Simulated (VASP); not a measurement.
InP: single point with r2SCAN

The system is InP.

```
In P
1.0
    -0.06201    2.95085    2.95085
     2.95085   -0.06201    2.95085
     2.95085    2.95085   -0.06201
In P
1 1
Direct
  0.99835 0.99835 0.99835
  0.25165 0.25165 0.25165
```

This cell differs from its parent crystal: epitaxial 111 strain +2.0%.

```
Program                : VASP 6.6.1
Task                   : single point
Functional             : r2SCAN
Potentials or basis    : VASP PAW PBE potentials, release 64 (In_d, P)
Cutoff                 : 520 eV
k mesh                 : 8 × 8 × 8
Occupations            : gaussian, width 0.01 eV
Spin                   : no spin polarisation
Dipole correction      : no
Further INCAR settings : ALGO = Normal; EDIFF = 1e-07; NBANDS = 16
```

```json
{"Pressure": "-1.9 GPa", "Band gap on the k mesh": "0.73 eV"}
```

Stress tensor (GPa, compression positive):
```
-1.92  0.92  0.92
 0.92 -1.92  0.92
 0.92  0.92 -1.92
```

Levels at points of the mesh, in eV from the valence-band top:
```csv
k point,band 6,band 7,band 8,band 9,band 10,band 11,band 12,band 13
"(0.00, 0.00, 0.00)",-11.76,-0.17,-0.17,0.00,0.73,4.22,4.22,4.57
"(0.50, 0.00, 0.00)",-10.16,-5.74,-1.06,-0.94,1.70,5.05,5.13,7.31
"(0.50, 0.50, 0.00)",-9.51,-5.76,-2.45,-2.24,1.92,2.48,9.28,9.83
"(0.50, 0.50, 0.50)",-10.02,-5.65,-1.16,-1.16,1.34,4.88,4.88,7.26
```

Wall time 2.9 min on 1 thread of Intel Xeon 8259CL, with other jobs on the host, peak memory 0.22 GiB.

Caveat: the cell differs from its parent crystal (epitaxial 111 strain +2.0%); the PAW data sets were made with another functional, which shifts forces and pressure a little; spin-orbit coupling is left out, which moves the levels of the heavy elements.
